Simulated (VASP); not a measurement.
# FeGe2 (I4/mcm) in VASP: electric field gradients with PBEsol

Aim: the electric field gradients of FeGe2 with PBEsol.

All numbers are computed with VASP 6.6.1; they aren't measurements. Logs are shortened: lines on timing, memory, paths and dates and some standing lists are left out, and cuts for length are marked.

**1. The cell of the first run**

It takes space group I4/mcm (No. 140, tetragonal). The conventional cell has a = 5.919 Å, b = 5.919 Å, c = 4.903 Å, α = 90.00°, β = 90.00°, γ = 90.00°. Fe (site symmetry 422) has 2 Fe at 2.45 Å and 8 Ge at 2.55 Å within 3.2 Å. Within 3.4 Å of Ge (site symmetry m2m) lie 4 Fe at 2.55 Å and 11 Ge at 2.59 to 3.17 Å.

**2. Electric field gradients, PBEsol, collinear spin, ferromagnetic start**

INCAR reads:

```
SYSTEM = FeGe2
PREC = Accurate ; ENCUT = 520
EDIFF = 1E-8 ; ISMEAR = -1
SIGMA = 0.05 ; LREAL = .FALSE.
LASPH = .TRUE. ; NELM = 200
ALGO = Normal ; ISIF = 2
LWAVE = .FALSE. ; LCHARG = .FALSE.
ISPIN = 2 ; MAGMOM = 2.5 2.5 0 0 0 0
LORBIT = 11 ; LMAXMIX = 4
GGA = PS ; LEFG = .TRUE.
NBANDS = 49 ; GGA_COMPAT = .FALSE.
```

KPOINTS reads:

```
Automatic mesh
0
G
  3 3 3
  0 0 0
```

POSCAR reads:

```
FeGe2
1.0
   -2.9595565636      2.9595565636      2.4514030100
    2.9595565636     -2.9595565636      2.4514030100
    2.9595565636      2.9595565636     -2.4514030100
Fe Ge
2 4
Direct
    0.7500000000      0.7500000000      0.0000000000
    0.2500000000      0.2500000000      0.0000000000
    0.1548926100      0.6548926100      0.8097852200
    0.3451073900      0.1548926100      0.5000000000
    0.6548926100      0.8451073900      0.5000000000
    0.8451073900      0.3451073900      0.1902147800
```

Potentials or basis: VASP PAW PBE potentials, release 64 (Fe, Ge_d).

Command:

```
cat potpaw_PBE.64/Fe/POTCAR potpaw_PBE.64/Ge_d/POTCAR > POTCAR
mpirun -np 1 vasp_std > vasp.out
```

OUTCAR:

```text
SYSTEM = FeGe2
   PREC = Accurate
   ENCUT = 520
   EDIFF = 1E-8
   ISMEAR = -1
   LREAL = .FALSE.
   LASPH = .TRUE.
   NELM = 200
   ISIF = 2
   ISPIN = 2
   LORBIT = 11
   GGA = PS

 ion  position               nearest neighbor table
   1  0.750  0.750  0.000-   2 2.45   2 2.45   6 2.55   3 2.55   3 2.55   6 2.55   5 2.55   4 2.55
                             5 2.55   4 2.55
   2  0.250  0.250  0.000-   1 2.45   1 2.45   6 2.55   3 2.55   3 2.55   6 2.55   4 2.55   4 2.55
                             5 2.55   5 2.55
   3  0.155  0.655  0.810-   1 2.55   2 2.55   1 2.55   2 2.55   6 2.59
   4  0.345  0.155  0.500-   1 2.55   2 2.55   2 2.55   1 2.55   5 2.59
   5  0.655  0.845  0.500-   2 2.55   1 2.55   1 2.55   2 2.55   4 2.59
   6  0.845  0.345  0.190-   1 2.55   2 2.55   1 2.55   2 2.55   3 2.59

  LATTYP: Found a body centered tetragonal cell.
 ALAT       =     5.9191131272
 C/A-ratio  =     0.8283007800

  Lattice vectors:

 A1 = (  -2.9595565636,   2.9595565636,   2.4514030100)
 A2 = (   2.9595565636,  -2.9595565636,   2.4514030100)
 A3 = (   2.9595565636,   2.9595565636,  -2.4514030100)

Analysis of symmetry for initial positions (statically):
=====================================================================
 Subroutine PRICEL returns:
 Original cell was already a primitive cell.

 Routine SETGRP: Setting up the symmetry group for a
 body centered tetragonal supercell.

 Subroutine GETGRP returns: Found 16 space group operations
 (whereof  8 operations were pure point group operations)
 out of a pool of 16 trial point group operations.

The static configuration has the point symmetry C_4h.
 The point group associated with its full space group is D_4h.

Analysis of symmetry for dynamics (positions and initial velocities):
=====================================================================
 Subroutine PRICEL returns:
 Original cell was already a primitive cell.

 Routine SETGRP: Setting up the symmetry group for a
 body centered tetragonal supercell.

 Subroutine GETGRP returns: Found 16 space group operations
 (whereof  8 operations were pure point group operations)
 out of a pool of 16 trial point group operations.

The dynamic configuration has the point symmetry C_4h.
 The point group associated with its full space group is D_4h.

Analysis of structural, dynamic, and magnetic symmetry:
=====================================================================
 Subroutine PRICEL returns:
 Original cell was already a primitive cell.

 Routine SETGRP: Setting up the symmetry group for a
 body centered tetragonal supercell.

 Subroutine GETGRP returns: Found 16 space group operations
 (whereof  8 operations were pure point group operations)
 out of a pool of 16 trial point group operations.

The overall configuration has the point symmetry C_4h.
 The point group associated with its full space group is D_4h.

 Subroutine INISYM returns: Found 16 space group operations
 (whereof  8 operations are pure point group operations),
 and found     1 'primitive' translations

----------------------------------------------------------------------------------------

                                     Primitive cell

  volume of cell :      85.8871

  direct lattice vectors                    reciprocal lattice vectors
    -2.959556564  2.959556564  2.451403010     0.000000000  0.168944228  0.203964831
     2.959556564 -2.959556564  2.451403010     0.168944228  0.000000000  0.203964831
     2.959556564  2.959556564 -2.451403010     0.168944228  0.168944228  0.000000000

  length of vectors
     4.850497585  4.850497585  4.850497585     0.264846757  0.264846757  0.238923219

  position of ions in fractional coordinates (direct lattice)
     0.750000000  0.750000000  0.000000000
     0.250000000  0.250000000  0.000000000
     0.154892610  0.654892610  0.809785220
     0.345107390  0.154892610  0.500000000
     0.654892610  0.845107390  0.500000000
[... 88 lines left out ...]
   GGA     = PS    functional components
   LHFCALC =     F    Hartree Fock is set to
   AEXX    =    0.0000 exact exchange contribution
   IVDW    =     0    specifies the selected vdW correction
   LEPSILON=     F    determine dielectric tensor
   LRPA    =     F    only Hartree local field effects (RPA)
 spin polarized calculation
  energy-cutoff  :      520.00
  volume of cell :       85.89
 maximum number of plane-waves:      2325
   NGX = 17   NGY = 17   NGZ = 17

 number of electron      72.0000006 magnetization       2.0427309

 Free energy of the ion-electron system (eV)
  ---------------------------------------------------
  ext. energy  EPLUGINS =         0.00000000
  ---------------------------------------------------
  free energy    TOTEN  =       -38.21280303 eV

  energy without entropy =      -38.17690609  energy(sigma->0) =      -38.19485456

 E-fermi :   7.8267     XC(G=0): -12.5847

 val. band max:        7.8162017593   @ k =  -0.3333  -0.3333   0.3333
 cond. band min:       7.8912812217   @ k =   0.3333  -0.0000   0.0000
 fundamental gap:      0.0750794624
 Fermi energy:         7.8266515765

 spin component 1

 k-point     1 :       0.0000    0.0000    0.0000
  band No.  band energies     occupation
      1     -16.8236      1.00000
      2     -16.8085      1.00000
      3     -16.8036      1.00000
      4     -16.7857      1.00000
      5     -16.7726      1.00000
      6     -16.7726      1.00000
[... 295 lines left out ...]
     47      16.2340      0.00000
     48      16.7326      0.00000
 Fermi energy:         7.8266515765

 spin component 2

 k-point     1 :       0.0000    0.0000    0.0000
  band No.  band energies     occupation
      1     -16.8306      1.00000
      2     -16.8159      1.00000
      3     -16.8106      1.00000
      4     -16.7937      1.00000
      5     -16.7825      1.00000
      6     -16.7825      1.00000
[... 295 lines left out ...]
     47      16.3956      0.00000
     48      16.7961      0.00000
 [bands above 48 left out]

------------------------ aborting loop because EDIFF is reached ----------------------------------------

  FORCE on cell =-STRESS in cart. coord.  units (eV):
  Direction    XX          YY          ZZ          XY          YZ          ZX
  --------------------------------------------------------------------------------------
  -------------------------------------------------------------------------------------
  Total       -4.5294471     -4.5294471      0.2585315      0.0000000     -0.0000000     -0.0000000
  in kB      -84.4943717    -84.4943717      4.8227647      0.0000000     -0.0000000     -0.0000000
  external PRESSURE =     -54.7219929 kB  Pullay stress =       0.0000000 kB

 VOLUME and BASIS-vectors are now :
 -----------------------------------------------------------------------------
  energy-cutoff  :      520.00
  volume of cell :       85.89
      direct lattice vectors                 reciprocal lattice vectors
    -2.959556564  2.959556564  2.451403010     0.000000000  0.168944228  0.203964831
     2.959556564 -2.959556564  2.451403010     0.168944228  0.000000000  0.203964831
     2.959556564  2.959556564 -2.451403010     0.168944228  0.168944228  0.000000000

 POSITION                                       TOTAL-FORCE (eV/Angst)
 -----------------------------------------------------------------------------------
      0.00000      0.00000      3.67710        -0.000000     -0.000000     -0.000000
      0.00000      0.00000      1.22570        -0.000000     -0.000000     -0.000000
      3.87638      0.91683     -0.00000         0.136482      0.136482     -0.000000
      0.91683      2.04273      0.00000         0.136482     -0.136482      0.000000
      2.04273      0.91683      2.45140        -0.136482      0.136482      0.000000
     -0.91683      2.04273      2.45140        -0.136482     -0.136482      0.000000
 -----------------------------------------------------------------------------------
    total drift:                               -0.000000     -0.000000      0.000000

  FREE ENERGIE OF THE ION-ELECTRON SYSTEM (eV)
  ---------------------------------------------------
  free  energy   TOTEN  =       -38.2128030272 eV

  energy  without entropy=      -38.1769060907  energy(sigma->0) =      -38.19485456

 Electric field gradients (V/A^2)
---------------------------------------------------------------------
 ion       V_xx      V_yy      V_zz      V_xy      V_xz      V_yz
---------------------------------------------------------------------
   1       8.522     8.522   -17.045    -0.000     0.000     0.000
   2       8.522     8.522   -17.045    -0.000     0.000     0.000
   3     -29.091   -29.091    58.182    42.099    -0.003    -0.003
   4     -29.091   -29.091    58.183   -42.106    -0.004    -0.004
   5     -29.091   -29.091    58.183   -42.106    -0.004    -0.004
   6     -29.091   -29.091    58.182    42.099    -0.003    -0.003
---------------------------------------------------------------------

 Electric field gradients after diagonalization (V/A^2)
 (convention: |V_zz| > |V_xx| > |V_yy|)
----------------------------------------------------------------------
 ion       V_xx      V_yy      V_zz     asymmetry (V_yy - V_xx)/ V_zz
----------------------------------------------------------------------
   1       8.523     8.522   -17.045       0.000
   2       8.523     8.522   -17.045       0.000
   3      58.182    13.008   -71.190       0.635
   4      58.183    13.015   -71.198       0.634
   5      58.183    13.015   -71.198       0.634
   6      58.182    13.008   -71.190       0.635
----------------------------------------------------------------------

           NMR quadrupolar parameters

 Cq : quadrupolar parameter    Cq=e*Q*V_zz/h
 eta: asymmetry parameters     (V_yy - V_xx)/ V_zz
 Q  : nuclear electric quadrupole moment in mb (millibarn)
----------------------------------------------------------------------
 ion       Cq(MHz)       eta       Q (mb)
----------------------------------------------------------------------
   1      -0.041       0.000       1.000
   2      -0.041       0.000       1.000
   3      -0.172       0.635       1.000
   4      -0.172       0.634       1.000
   5      -0.172       0.634       1.000
   6      -0.172       0.635       1.000
----------------------------------------------------------------------

 total charge

# of ion       s       p       d       tot
------------------------------------------
    1        0.424   0.521   6.435   7.380
    2        0.424   0.521   6.435   7.380
    3        1.156   1.110  10.068  12.333
    4        1.156   1.110  10.068  12.333
    5        1.156   1.110  10.068  12.333
    6        1.156   1.110  10.068  12.333
--------------------------------------------------
tot          5.471   5.483  53.141  64.094

 magnetization (x)

# of ion       s       p       d       tot
------------------------------------------
    1        0.008   0.005   1.134   1.147
    2        0.008   0.005   1.134   1.147
    3       -0.003  -0.043  -0.001  -0.047
    4       -0.003  -0.043  -0.001  -0.047
    5       -0.003  -0.043  -0.001  -0.047
    6       -0.003  -0.043  -0.001  -0.047
--------------------------------------------------
tot          0.002  -0.161   2.265   2.107
```

It took 1.8 min on 1 thread of Intel Xeon 8481C, shared host; peak memory 0.25 GiB.

What came out:

- Free energy: -38.2128 eV
- Pressure: -5.5 GPa
- Largest force: 0.193 eV/Å
- Net moment: 2.04 μB per cell
- Site moments: Fe +1.15; Ge -0.05 μB
- Largest electric field gradient by atom: Fe -17.0; Ge -71.2 V/Å²
- Valence electrons inside the program's atomic spheres: Fe 7.38; Ge 12.33

Forces on the atoms (eV/Å):
```
Fe   0.000  0.000  0.000
Fe   0.000  0.000  0.000
Ge   0.136  0.136  0.000
Ge   0.136 -0.136  0.000
Ge  -0.136  0.136  0.000
Ge  -0.136 -0.136  0.000
```

Stress tensor (GPa, compression positive):
```
-8.45  0.00  0.00
 0.00 -8.45  0.00
 0.00  0.00  0.48
```

Levels at points of the mesh, in eV from the Fermi level:
Spin up:
```
           k point  band 34  band 35  band 36  band 37  band 38  band 39  band 40  band 41
(0.00, 0.00, 0.00)    -1.85    -1.38    -1.22    -0.90    -0.90     0.24     0.24     0.44
```
Spin down:
| k point | band 31 | band 32 | band 33 | band 34 | band 35 | band 36 | band 37 | band 38 | band 39 | band 40 |
| --- | --- | --- | --- | --- | --- | --- | --- | --- | --- | --- |
| (0.00, 0.00, 0.00) | -2.42 | -2.04 | -1.82 | -1.76 | -0.48 | -0.47 | 0.53 | 0.53 | 1.03 | 1.15 |

Electric field gradients, principal values (V/Å²):
```
atom   least  middle  greatest (by size)
1 Fe   8.522   8.523             -17.045
2 Fe   8.522   8.523             -17.045
3 Ge  13.008  58.182             -71.190
4 Ge  13.015  58.183             -71.198
5 Ge  13.015  58.183             -71.198
6 Ge  13.008  58.182             -71.190
```

Caveat: the k points lie up to 0.55 Å⁻¹ apart; without QUAD_EFG the Cq values of the log hold for a quadrupole moment of 1 mb, not for the nuclei; the PAW data sets were made with another functional, which shifts forces and pressure a little.
